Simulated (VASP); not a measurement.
Crystal: ZnCu.

```xyz
2
Lattice="2.9632 0.0000 0.0000 0.0000 2.9632 0.0000 0.0000 0.0000 2.9632" Properties=species:S:1:pos:R:3 pbc="T T T"
Zn    1.4816    1.4816    1.4816
Cu    0.0000    0.0000    0.0000
```

| Property | Result |
| --- | --- |
| Program | VASP 6.6.1 |
| Task | relaxation of cell and atoms |
| Functional | PBE |
| Dispersion | D3(BJ) |
| Potentials or basis | VASP PAW PBE potentials, release 64 (Zn, Cu) |
| Cutoff | 600 eV |
| k mesh | 14 × 14 × 14 |
| Occupations | gaussian, width 0.1 eV |
| Spin | no spin polarisation |

At the start: pressure -5.9 GPa; volume 13.01 Å³/atom.

Where does the relaxation end?

Over 5 steps the energy falls by 12.2 meV/atom and the volume is 12.40 Å³/atom (-4.7 %); space group Pm-3m (No. 221, to 0.1 Å) before and after.

Step by step:
```tsv
step	energy change (eV)	largest force (eV/Å)	pressure (GPa)	volume (Å³)
1	0.0000	0.0000	-5.95	26.02
2	-0.0197	0.0000	3.11	24.24
3	-0.0243	0.0000	0.17	24.76
4	-0.0243	0.0000	-0.29	24.79
5	-0.0243	0.0000	-0.03	24.79
```

Final structure:
```
CELL_PARAMETERS angstrom
2.91583 0.00000 0.00000
0.00000 2.91583 0.00000
0.00000 0.00000 2.91583
ATOMIC_POSITIONS crystal
Zn 0.50000 0.50000 0.50000
Cu 0.00000 0.00000 0.00000
```

Time and hardware: a run of the PBE+D3(BJ) cell relaxation behind this (2 atoms in its input) took 2.1 min of wall time on one MPI rank of Intel Xeon (Emerald Rapids). The command was `mpirun -np 1 vasp_std > vasp.out`. The host was shared with other jobs.
